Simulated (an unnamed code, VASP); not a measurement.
## BeS in VASP and in the unnamed code

INCAR

```
SYSTEM = BeS
ALGO = Normal
EDIFF = 1E-8
ENCUT = 520
GGA = PE
GGA_COMPAT = .False.
ISIF = 2
ISMEAR = -1
LASPH = .True.
LCHARG = .False.
LEFG = .True.
LREAL = .False.
LWAVE = .False.
NBANDS = 11
NELM = 120
PREC = Accurate
SIGMA = 0.08
```

Contents of KPOINTS:

```
k-points
0
Gamma
  13 13 13
  0 0 0
```

Contents of POSCAR:

```
BeS
1.0
    0.0000000000      2.2752257404      2.2752257404
    2.2752257404      0.0000000000      2.2752257404
    2.2752257404      2.2752257404      0.0000000000
Be S
1 1
Direct
    0.0000000000      0.0000000000      0.0000000000
    0.5000000000      0.5000000000      0.5000000000
```

Input for the unnamed code:

```yaml
crystal:
  lattice:
    - [0.0, 2.2752257404, 2.2752257404]
    - [2.2752257404, 0.0, 2.2752257404]
    - [2.2752257404, 2.2752257404, 0.0]
  atoms:
    - { symbol: Be, position: [0.0, 0.0, 0.0] }
    - { symbol: S, position: [0.5, 0.5, 0.5] }
kpoints:
  mp_grid: { grid: [13, 13, 13] }
scf:
  occupations: { method: fermi_dirac, width: 0.08 }
hamiltonian:
  xc: pbe
  pseudopotentials: { kind: all_electron, datasets: crystal }
output:
  forces: true
  stress: true
  eigenvalues: true
  efg: { contact_densities: true }
```

Change from the starting cell: volume scaled by 0.95, crystal datasets.

Alike in both runs: task electric field gradients; functional PBE; k mesh 13 × 13 × 13; occupations fermi-dirac, width 0.08 eV; no spin polarisation.

```csv
,VASP,unnamed code
version,VASP 6.6.1,unnamed code
potentials or method,"VASP PAW PBE potentials, release 64 (Be, S), cutoff 520 eV","all-electron PAW with datasets made for the crystal, scalar-relativistic"
```

VASP gave:

* pressure (GPa): 6.0

Problem. What did the unnamed code give for the same quantities?

Solution. Pressure (GPa): 6.1.

The unnamed code ran all-electron here, and VASP with PAW potentials.

Run times:

|  | VASP | unnamed code |
| --- | --- | --- |
| wall time | not given | 4.3 s |
| run on | 1 core | 1 thread |
| processor | Intel Xeon 8259CL | Arm Neoverse V1 |
| launch command | `mpirun -np 1 vasp_std > vasp.out` | `dft run input.yaml --threads 1 --pin off --max-ram 2048MiB --backend cpu --events-out ev --progress --plain --runs-dir out` |

Each time is that of a single run on a host shared with other jobs, which can slow it. A time includes anything else that the run computed. The unnamed code was a development build.
